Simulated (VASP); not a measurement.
Set up this calculation in VASP 6.6.1, as the native input.

* Task: electric field gradients
* Functional: PBE
* Potentials or basis: VASP PAW PBE potentials, release 64 (Na_pv, Mo_sv, Cl, O)
* Cutoff: 520 eV
* k mesh: 3 × 3 × 5
* Occupations: tetrahedron
* Spin: no spin polarisation
* Dipole correction: no
* Further INCAR settings: LREAL = Auto; ALGO = Normal; EDIFF = 1e-08; NBANDS = 81

The structure of Na3MoClO4 lies in POSCAR:

```
Na3MoClO4
1.0
    7.4942000000      0.0000000000      0.0000000000
    0.0000000000      7.4942000000      0.0000000000
    0.0000000000      0.0000000000      5.3409000000
Na Mo Cl O
6 2 2 8
Direct
    0.7500000000      0.7500000000      0.0000000000
    0.7500000000      0.2500000000      0.0000000000
    0.2500000000      0.2500000000      0.0000000000
    0.2500000000      0.7500000000      0.0000000000
    0.5000000000      0.0000000000      0.6358000000
    0.0000000000      0.5000000000      0.3642000000
    0.0000000000      0.0000000000      0.5000000000
    0.5000000000      0.5000000000      0.5000000000
    0.5000000000      0.0000000000      0.1521500000
    0.0000000000      0.5000000000      0.8478500000
    0.8116300000      0.0000000000      0.6975000000
    0.5000000000      0.3116300000      0.6975000000
    0.1883700000      0.0000000000      0.6975000000
    0.5000000000      0.6883700000      0.6975000000
    0.3116300000      0.5000000000      0.3025000000
    0.0000000000      0.1883700000      0.3025000000
    0.6883700000      0.5000000000      0.3025000000
    0.0000000000      0.8116300000      0.3025000000
```

These files were run (other wordings do the same):

INCAR

```
SYSTEM = Na3MoClO4
  PREC = Accurate
  ENCUT = 520
  EDIFF = 1E-8
  ISMEAR = -5
  SIGMA = 0.1
  LREAL = Auto
  LASPH = .True.
  NELM = 100
  ALGO = Normal
  ISIF = 2
  LWAVE = .False.
  LCHARG = .False.
  GGA = PE
  LEFG = .True.
  NBANDS = 81
```

KPOINTS

```
regular mesh
0
Gamma
  3 3 5
  0 0 0
```

Potentials or basis: VASP PAW PBE potentials, release 64 (Na_pv, Mo_sv, Cl, O).

Launch:

```sh
$ cat potpaw_PBE.64/Na_pv/POTCAR potpaw_PBE.64/Mo_sv/POTCAR potpaw_PBE.64/Cl/POTCAR potpaw_PBE.64/O/POTCAR > POTCAR
$ mpirun -np 1 vasp_std > vasp.out
```

It gave:

* Pressure: 3.4 GPa
* Largest force: 0.932 eV/Å
* Band gap on the k mesh: 4.52 eV (least direct gap 4.53 eV)
* Largest electric field gradient by atom: Na -6.0, +4.2 (each value once); Mo -40.2; Cl -16.4; O +12.9 V/Å²

Caveat: the cell stands under pressure; without QUAD_EFG the Cq values of the log hold for a quadrupole moment of 1 mb, not for the nuclei.

Wall time 5.8 min on 1 thread of Intel(R) Xeon(R) Platinum 8488C (Sapphire Rapids) (shared host), peak memory 0.43 GiB.
